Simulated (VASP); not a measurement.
# Mg3CdSe4 (Pm-3m) in VASP: notebook

Runs on Mg3CdSe4. Level: PBE. Tasks: single point, relaxation of cell and atoms.

Program: VASP 6.6.1. These are calculated values, not measurements. Logs are shortened: lines on timing, memory, paths and dates and some standing lists are left out, and cuts for length are marked.

## 1. The cell of the first run

The structure is cubic, space group Pm-3m (No. 221). The conventional cell has a = 5.581 Å, b = 5.581 Å, c = 5.581 Å, α = 90.00°, β = 90.00°, γ = 90.00°. Mg (site symmetry 4/mmm) has 6 Se at 2.79 Å within 3.7 Å. Cd (site symmetry m-3m) has 6 Se at 2.79 Å within 3.7 Å. Within 3.7 Å of Se (site symmetry 4/mmm) lie 4 Mg at 2.79 Å and 2 Cd at 2.79 Å. Within 3.7 Å of Se (site symmetry m-3m) lie 6 Mg at 2.79 Å.

## 2. Single point, PBE

INCAR

```
SYSTEM = Mg3CdSe4
  ALGO = Fast
  EDIFF = 1E-6
  ENCUT = 520
  GGA = PE
  ISIF = 2
  ISMEAR = 0
  LASPH = .True.
  LCHARG = .False.
  LREAL = .False.
  LWAVE = .False.
  NBANDS = 31
  NELM = 100
  PREC = Accurate
  SIGMA = 0.1
```

KPOINTS

```
k-points
0
Gamma
  8 8 8
  0 0 0
```

POSCAR

```
Mg3CdSe4
1.0
    5.5805012196      0.0000000000      0.0000000000
    0.0000000000      5.5805012196      0.0000000000
    0.0000000000      0.0000000000      5.5805012196
Mg Cd Se
3 1 4
Direct
    0.5000000000      0.0000000000      0.0000000000
    0.0000000000      0.0000000000      0.5000000000
    0.0000000000      0.5000000000      0.0000000000
    0.5000000000      0.5000000000      0.5000000000
    0.0000000000      0.5000000000      0.5000000000
    0.5000000000      0.5000000000      0.0000000000
    0.0000000000      0.0000000000      0.0000000000
    0.5000000000      0.0000000000      0.5000000000
```

Potentials or basis: VASP PAW PBE potentials, release 64 (Mg, Cd, Se).

Command:

```bash
$ cat potpaw_PBE.64/Mg/POTCAR potpaw_PBE.64/Cd/POTCAR potpaw_PBE.64/Se/POTCAR > POTCAR
$ mpirun -np 1 vasp_std > vasp.out
```

OUTCAR:

```text
SYSTEM = Mg3CdSe4
   EDIFF = 1E-6
   ENCUT = 520
   GGA = PE
   ISIF = 2
   ISMEAR = 0
   LASPH = .True.
   LREAL = .False.
   NELM = 100
   PREC = Accurate

 ion  position               nearest neighbor table
   1  0.500  0.000  0.000-   6 2.79   7 2.79   8 2.79   8 2.79   6 2.79   7 2.79
   2  0.000  0.000  0.500-   5 2.79   7 2.79   8 2.79   7 2.79   5 2.79   8 2.79
   3  0.000  0.500  0.000-   5 2.79   6 2.79   7 2.79   5 2.79   7 2.79   6 2.79
   4  0.500  0.500  0.500-   5 2.79   6 2.79   8 2.79   6 2.79   8 2.79   5 2.79
   5  0.000  0.500  0.500-   2 2.79   3 2.79   4 2.79   3 2.79   2 2.79   4 2.79
   6  0.500  0.500  0.000-   1 2.79   3 2.79   4 2.79   4 2.79   1 2.79   3 2.79
   7  0.000  0.000  0.000-   1 2.79   2 2.79   3 2.79   2 2.79   3 2.79   1 2.79
   8  0.500  0.000  0.500-   1 2.79   2 2.79   4 2.79   1 2.79   4 2.79   2 2.79

  LATTYP: Found a simple cubic cell.
 ALAT       =     5.5805012196

  Lattice vectors:

 A1 = (   5.5805012196,   0.0000000000,   0.0000000000)
 A2 = (   0.0000000000,   5.5805012196,   0.0000000000)
 A3 = (   0.0000000000,   0.0000000000,   5.5805012196)

Analysis of symmetry for initial positions (statically):
=====================================================================
 Subroutine PRICEL returns:
 Original cell was already a primitive cell.

 Routine SETGRP: Setting up the symmetry group for a
 simple cubic supercell.

 Subroutine GETGRP returns: Found 48 space group operations
 (whereof 48 operations were pure point group operations)
 out of a pool of 48 trial point group operations.

The static configuration has the point symmetry O_h .

Analysis of symmetry for dynamics (positions and initial velocities):
=====================================================================
 Subroutine PRICEL returns:
 Original cell was already a primitive cell.

 Routine SETGRP: Setting up the symmetry group for a
 simple cubic supercell.

 Subroutine GETGRP returns: Found 48 space group operations
 (whereof 48 operations were pure point group operations)
 out of a pool of 48 trial point group operations.

The dynamic configuration has the point symmetry O_h .

 Subroutine INISYM returns: Found 48 space group operations
 (whereof 48 operations are pure point group operations),
 and found     1 'primitive' translations

----------------------------------------------------------------------------------------

                                     Primitive cell

  volume of cell :     173.7879

  direct lattice vectors                    reciprocal lattice vectors
     5.580501220  0.000000000  0.000000000     0.179195373  0.000000000  0.000000000
     0.000000000  5.580501220  0.000000000     0.000000000  0.179195373  0.000000000
     0.000000000  0.000000000  5.580501220     0.000000000  0.000000000  0.179195373

  length of vectors
     5.580501220  5.580501220  5.580501220     0.179195373  0.179195373  0.179195373

  position of ions in fractional coordinates (direct lattice)
     0.500000000  0.000000000  0.000000000
     0.000000000  0.000000000  0.500000000
     0.000000000  0.500000000  0.000000000
     0.500000000  0.500000000  0.500000000
     0.000000000  0.500000000  0.500000000
     0.500000000  0.500000000  0.000000000
     0.000000000  0.000000000  0.000000000
     0.500000000  0.000000000  0.500000000

  ion indices of the primitive-cell ions
   primitive index   ion index
                 1           1
                 2           2
                 3           3
                 4           4
                 5           5
                 6           6
                 7           7
                 8           8

----------------------------------------------------------------------------------------

 KPOINTS: k-points

Automatic generation of k-mesh.
 Grid dimensions read from file:
 generate k-points for:    8    8    8

 Generating k-lattice:

  Cartesian coordinates                     Fractional coordinates (reciprocal lattice)
     0.022399422  0.000000000  0.000000000     0.125000000  0.000000000  0.000000000
     0.000000000  0.022399422  0.000000000     0.000000000  0.125000000  0.000000000
     0.000000000  0.000000000  0.022399422     0.000000000  0.000000000  0.125000000

  Length of vectors
     0.022399422  0.022399422  0.022399422

  Shift w.r.t. Gamma in fractional coordinates (k-lattice)
     0.000000000  0.000000000  0.000000000

 Subroutine IBZKPT returns following result:
 ===========================================

 Found     35 irreducible k-points:

 Following reciprocal coordinates:
            Coordinates               Weight
  0.000000  0.000000  0.000000      1.000000
  0.125000  0.000000  0.000000      6.000000
  0.250000  0.000000  0.000000      6.000000
  0.375000  0.000000  0.000000      6.000000
  0.500000  0.000000  0.000000      3.000000
  0.125000  0.125000  0.000000     12.000000
[... 16 lines left out ...]
  0.375000  0.375000  0.125000     24.000000
  0.500000  0.375000  0.125000     24.000000
 [... further k-points ...]
   k-points           NKPTS =     35   k-points in BZ     NKDIM =     35   number of bands    NBANDS=     31
   number of dos      NEDOS =    301   number of ions     NIONS =      8
   total plane-waves  NPLWV =  74088
   dimension x,y,z NGX =    42 NGY =   42 NGZ =   42
   dimension x,y,z NGXF=    84 NGYF=   84 NGZF=   84
   ions per type =               3   1   4
   NGX,Y,Z   is equivalent  to a cutoff of  12.51, 12.51, 12.51 a.u.
   NGXF,Y,Z  is equivalent  to a cutoff of  25.02, 25.02, 25.02 a.u.
 SYSTEM =  Mg3CdSe4
   PREC   = accura    normal or accurate (medium, high low for compatibility)
   ISTART =      0    job   : 0-new  1-cont  2-samecut
   ICHARG =      2    charge: 1-file 2-atom 10-const
   ISPIN  =      1    spin polarized calculation?
   LNONCOLLINEAR =      F non collinear calculations
   LSORBIT =      F    spin-orbit coupling
   LASPH  =      T    aspherical Exc in radial PAW
   ENCUT  =  520.0 eV  38.22 Ry    6.18 a.u.  10.38 10.38 10.38*2*pi/ulx,y,z
   NELM   =    100;   NELMIN=  2; NELMDL= -5     # of ELM steps
   EDIFF  = 0.1E-05   stopping-criterion for ELM
   LREAL  =      F    real-space projection
   EDIFFG = 0.1E-04   stopping-criterion for IOM
   NSW    =      0    number of steps for IOM
   IBRION =     -1    ionic relax: 0-MD 1-quasi-New 2-CG
   NFREE  =      0    steps in history (QN), initial steepest desc. (CG)
   ISIF   =      2    stress and relaxation
   ISYM   =      2    0-nonsym 1-usesym 2-fastsym
   POTIM  = 0.5000    time-step for ionic-motion
   TEBEG  =    0.0;   TEEND  =   0.0 temperature during run
   PSTRESS=    0.0 pullay stress
   NELECT =      42.0000    total number of electrons
   NUPDOWN=      -1.0000    fix difference up-down
   EMIN   =  10.00;   EMAX   =-10.00  energy-range for DOS
   EFERMI =   0.00;   METHOD = LEGACY
   ISMEAR =     0;   SIGMA  =   0.10  broadening in eV -4-tet -1-fermi 0-gaus
   EFERMI_NEDOS =   21; number of points for ismear=-14 and -15
   IALGO  =     68    algorithm
   IMIX   =      4    mixing-type and parameters
     AMIX     =   0.40;   BMIX     =  1.00
     AMIX_MAG =   1.60;   BMIX_MAG =  1.00
  volume/ion in A,a.u.               =      21.72       146.60
  Fermi-wavevector in a.u.,A,eV,Ry     =   1.019729  1.927008 14.147977  1.039847
  Thomas-Fermi vector in A             =   2.153259
   LORBIT       =      0    0 simple, 1 ext, 2 COOP (PROOUT), +10 PAW based schemes
   GGA     = PE    functional components
   LHFCALC =     F    Hartree Fock is set to
   AEXX    =    0.0000 exact exchange contribution
   IVDW    =     0    specifies the selected vdW correction
   LEPSILON=     F    determine dielectric tensor
   LRPA    =     F    only Hartree local field effects (RPA)
 non-spin polarized calculation
 RMM-DIIS sequential band-by-band and
 Gauss-broadening in eV      SIGMA  =   0.10
  energy-cutoff  :      520.00
  volume of cell :      173.79
 maximum number of plane-waves:      4713
 NGX is ok and might be reduce to    42

 number of electron      41.9999994 magnetization

 Free energy of the ion-electron system (eV)
  ---------------------------------------------------
  ext. energy  EPLUGINS =         0.00000000
  ---------------------------------------------------
  free energy    TOTEN  =       -27.53780869 eV

  energy without entropy =      -27.53716361  energy(sigma->0) =      -27.53748615

 E-fermi :   3.1836     XC(G=0):  -9.5132

 val. band max:        3.0880540484   @ k =   0.5000   0.5000   0.5000
 cond. band min:       3.3460155117   @ k =   0.1250   0.0000   0.0000
 fundamental gap:      0.2579614633
 Fermi energy:         3.1835667682

 k-point     1 :       0.0000    0.0000    0.0000
  band No.  band energies     occupation
      1     -10.0352      2.00000
      2      -8.9584      2.00000
      3      -8.9584      2.00000
      4      -8.7488      2.00000
      5      -4.8652      2.00000
      6      -4.8652      2.00000
[... 23 lines left out ...]
     30      10.5111      0.00000
     31      10.5111      0.00000

 k-point     2 :       0.1250    0.0000    0.0000
  band No.  band energies     occupation
      1      -9.9943      2.00000
      2      -8.9777      2.00000
      3      -8.9547      2.00000
      4      -8.7595      2.00000
      5      -4.8697      2.00000
      6      -4.8697      2.00000
[... 23 lines left out ...]
     30      10.6179      0.00000
     31      10.6179      0.00000

 k-point     3 :       0.2500    0.0000    0.0000
  band No.  band energies     occupation
      1      -9.8768      2.00000
      2      -9.0714      2.00000
      3      -8.9458      2.00000
      4      -8.7562      2.00000
      5      -4.8805      2.00000
      6      -4.8805      2.00000
[... 703 lines left out ...]
     30       9.2741      0.00000
     31       9.8006      0.00000

 k-point    24 :       0.5000    0.3750    0.1250
  band No.  band energies     occupation
      1      -9.2716      2.00000
      2      -9.1817      2.00000
      3      -9.0274      2.00000
      4      -8.9258      2.00000
      5      -5.1666      2.00000
      6      -4.9255      2.00000
[... 23 lines left out ...]
     30       9.6112      0.00000
     31       9.6356      0.00000

 [... further k-points ...]

------------------------ aborting loop because EDIFF is reached ----------------------------------------

  FORCE on cell =-STRESS in cart. coord.  units (eV):
  Direction    XX          YY          ZZ          XY          YZ          ZX
  --------------------------------------------------------------------------------------
  -------------------------------------------------------------------------------------
  Total       -0.0159413     -0.0159413     -0.0159413     -0.0000000     -0.0000000     -0.0000000
  in kB       -0.1469654     -0.1469654     -0.1469654     -0.0000000     -0.0000000     -0.0000000
  external PRESSURE =      -0.1469654 kB  Pullay stress =       0.0000000 kB

 VOLUME and BASIS-vectors are now :
 -----------------------------------------------------------------------------
  energy-cutoff  :      520.00
  volume of cell :      173.79
      direct lattice vectors                 reciprocal lattice vectors
     5.580501220  0.000000000  0.000000000     0.179195373  0.000000000  0.000000000
     0.000000000  5.580501220  0.000000000     0.000000000  0.179195373  0.000000000
     0.000000000  0.000000000  5.580501220     0.000000000  0.000000000  0.179195373

 POSITION                                       TOTAL-FORCE (eV/Angst)
 -----------------------------------------------------------------------------------
      2.79025      0.00000      0.00000         0.000000      0.000000      0.000000
      0.00000      0.00000      2.79025         0.000000      0.000000      0.000000
      0.00000      2.79025      0.00000         0.000000      0.000000      0.000000
      2.79025      2.79025      2.79025         0.000000      0.000000      0.000000
      0.00000      2.79025      2.79025         0.000000      0.000000      0.000000
      2.79025      2.79025      0.00000         0.000000      0.000000      0.000000
      0.00000      0.00000      0.00000         0.000000      0.000000      0.000000
      2.79025      0.00000      2.79025         0.000000      0.000000      0.000000
 -----------------------------------------------------------------------------------
    total drift:                                0.000000     -0.000000     -0.000000

  FREE ENERGIE OF THE ION-ELECTRON SYSTEM (eV)
  ---------------------------------------------------
  free  energy   TOTEN  =       -27.5378086858 eV

  energy  without entropy=      -27.5371636106  energy(sigma->0) =      -27.53748615
```

Wall time 2.9 min (1 thread of Oxide Virtual Turin-like, shared host); peak memory 0.34 GiB.

What came out:

| Property | Result |
| --- | --- |
| Free energy | -27.5378 eV |
| Pressure | 0.0 GPa |
| Band gap on the k mesh | zero (bands 21 and 22 overlap by 0.21 eV) |

Caveat: semilocal functionals underestimate gaps, and a narrow one can read as zero.

## 3. Relaxation of cell and atoms, PBE

INCAR

```
SYSTEM = Mg3CdSe4
PREC = Accurate
ENCUT = 600
EDIFF = 1E-6
ISMEAR = 0
SIGMA = 0.1
LREAL = .FALSE.
LASPH = .TRUE.
NELM = 80
ALGO = Fast
ISIF = 3
LWAVE = .FALSE.
LCHARG = .FALSE.
GGA = PE
IBRION = 2
NSW = 100
EDIFFG = -0.01
```

KPOINTS

```
Automatic mesh
0
G
  8 8 8
  0 0 0
```

POSCAR is that of step 2.

Potentials or basis: VASP PAW PBE potentials, release 64 (Mg, Cd, Se).

Command:

```bash
$ cat potpaw_PBE.64/Mg/POTCAR potpaw_PBE.64/Cd/POTCAR potpaw_PBE.64/Se/POTCAR > POTCAR
$ mpirun -np 1 vasp_std > vasp.out
```

It took 3.6 min on 1 thread of Oxide Virtual Turin-like, shared host; peak memory 0.43 GiB.

It converged, with:

```
Free energy             : -27.5378 eV
Pressure after relaxing : 0.0 GPa
Band gap on the k mesh  : zero (bands 21 and 22 overlap by 0.21 eV)
```

Final structure:
```yaml
crystal:
  lattice:
    - [5.58050, 0.00000, 0.00000]
    - [0.00000, 5.58050, 0.00000]
    - [0.00000, 0.00000, 5.58050]
  atoms:
    - { symbol: Mg, position: [0.50000, 0.00000, 0.00000] }
    - { symbol: Mg, position: [0.00000, 0.00000, 0.50000] }
    - { symbol: Mg, position: [0.00000, 0.50000, 0.00000] }
    - { symbol: Cd, position: [0.50000, 0.50000, 0.50000] }
    - { symbol: Se, position: [0.00000, 0.50000, 0.50000] }
    - { symbol: Se, position: [0.50000, 0.50000, 0.00000] }
    - { symbol: Se, position: [0.00000, 0.00000, 0.00000] }
    - { symbol: Se, position: [0.50000, 0.00000, 0.50000] }
```

Levels at points of the mesh, in eV from the Fermi level:
| k point | band 17 | band 18 | band 19 | band 20 | band 21 | band 22 | band 23 | band 24 | band 25 | band 26 |
| --- | --- | --- | --- | --- | --- | --- | --- | --- | --- | --- |
| (0.00, 0.00, 0.00) | -2.20 | -2.20 | -0.60 | -0.60 | -0.60 | -0.31 | 1.13 | 1.13 | 1.51 | 3.95 |
| (0.50, 0.00, 0.00) | -2.93 | -1.58 | -1.58 | -1.44 | -1.44 | 2.84 | 3.23 | 3.58 | 3.70 | 4.69 |
| (0.50, 0.50, 0.00) | -2.61 | -1.13 | -1.13 | -1.13 | -0.15 | 3.84 | 4.06 | 4.06 | 4.19 | 5.65 |
| (0.50, 0.50, 0.50) | -0.99 | -0.99 | -0.99 | -0.10 | -0.10 | 3.11 | 3.11 | 3.11 | 3.18 | 5.41 |

Caveat: the relaxation stopped at its first step, so nothing moved; semilocal functionals underestimate gaps, and a narrow one can read as zero.

The gap in the log of VASP goes by the Fermi energy; the results here count the filled bands.